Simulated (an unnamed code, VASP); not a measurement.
One calculation of Si, two programs

```xyz
4
Lattice="0.0000 -2.7008 -2.7008 0.0000 2.7008 -2.7008 5.4016 0.0000 0.0000" Properties=species:S:1:pos:R:3 pbc="T T T"
Si   -0.1320    0.0000   -2.7008
Si    2.8328    0.0000    0.0000
Si    1.3504    1.3504   -1.3504
Si    4.0512   -1.3504   -1.3504
```

Change from the starting cell: mode 6 frozen in at -0.132 Å, normal strain along x +0.0000.

Alike in both runs: task single point; functional LDA; k mesh 10 × 10 × 6; occupations gaussian, width 0.05 eV; no spin polarisation.

```csv
,VASP,unnamed code
version,VASP 6.6.1,unnamed code
potentials or method,"VASP PAW LDA potentials, release 64 (Si), cutoff 520 eV","scalar-relativistic, plane waves, PAW"
valence electrons in the cell,16,16
```

|  | VASP | unnamed code | unnamed code less VASP |
| --- | --- | --- | --- |
| gap on the k mesh at the Fermi level (eV) | none | none | - |
| pressure (GPa) | 0.9 | 0.8 | -0.05 |
| traceless stress, the component that is largest in VASP (GPa) | -1.15 | -1.15 | 0.000 |
| rms of the force components (eV/Å) | 0.908 | 0.908 | -0.0003 |

LDA's correlation is that of Perdew and Zunger in VASP and of Perdew and Wang (1992) in the unnamed code. Atom by atom the forces differ by 0.000 eV/Å (rms over components). A gap of «none» marks a metal or a gap that the smearing closes.

How long it took:

- unnamed code: 16 s of wall time on 1 thread of an Arm Neoverse N1, started by `dft run input.yaml --threads 1 --pin off --max-ram 2048MiB --backend cpu --events-out ev --progress --plain --runs-dir out`.

Each time is that of a single run on a shared host, so it is rough. A time includes anything else that the run computed. The unnamed code was a development build.
